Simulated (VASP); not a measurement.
Write the native input for VASP 6.6.1 that does the following.

```
Task                   : single point
Functional             : PBEsol
Potentials or basis    : VASP PAW PBE potentials, release 64 (Mo_sv)
Cutoff                 : 520 eV
k mesh                 : 15 × 15 × 8
Occupations            : fermi-dirac, width 0.1 eV
Spin                   : no spin polarisation
Dipole correction      : no
Further INCAR settings : ALGO = Normal; EDIFF = 1e-06; NBANDS = 21
```

The structure of Mo lies in POSCAR:

```
Mo
1.0
   -1.8454741076      1.8452457224      1.2764904226
    1.8452457224     -1.8454741076      1.2764904226
    3.0442873796      3.0442873796     -1.2769087106
Mo
2
Direct
    0.9999516566      0.0000483434      0.0000000000
    0.7500483434      0.2499516566      0.5000000000
```

One way to write it, as run:

INCAR

```
ALGO = Normal
EDIFF = 1E-6
ENCUT = 520
GGA = PS
ISIF = 2
ISMEAR = -1
LASPH = True
LCHARG = True
LELF = True
LREAL = False
LVHAR = True
LWAVE = False
NBANDS = 21
NELM = 60
PREC = Accurate
SIGMA = 0.1
```

KPOINTS

```
k-points
0
Gamma
  15 15 8
```

Potentials or basis: VASP PAW PBE potentials, release 64 (Mo_sv).

Launch:

```console
$ cat potpaw_PBE.64/Mo_sv/POTCAR > POTCAR
$ mpirun -np 1 vasp_std > vasp.out
```

It gave:

```yaml
Pressure: 26.6 GPa
Largest_force: 0.006 eV/Å
Band_gap_on_the_k_mesh: zero (bands 14 and 15 overlap by 2.00 eV)
```

Caveat: the cell stands under pressure; the PAW data sets were made with another functional, which shifts forces and pressure a little.

It took 5.9 min on 1 thread of Oxide Virtual Turin-like Processor, with other jobs on the host, peak memory 0.3 GiB.
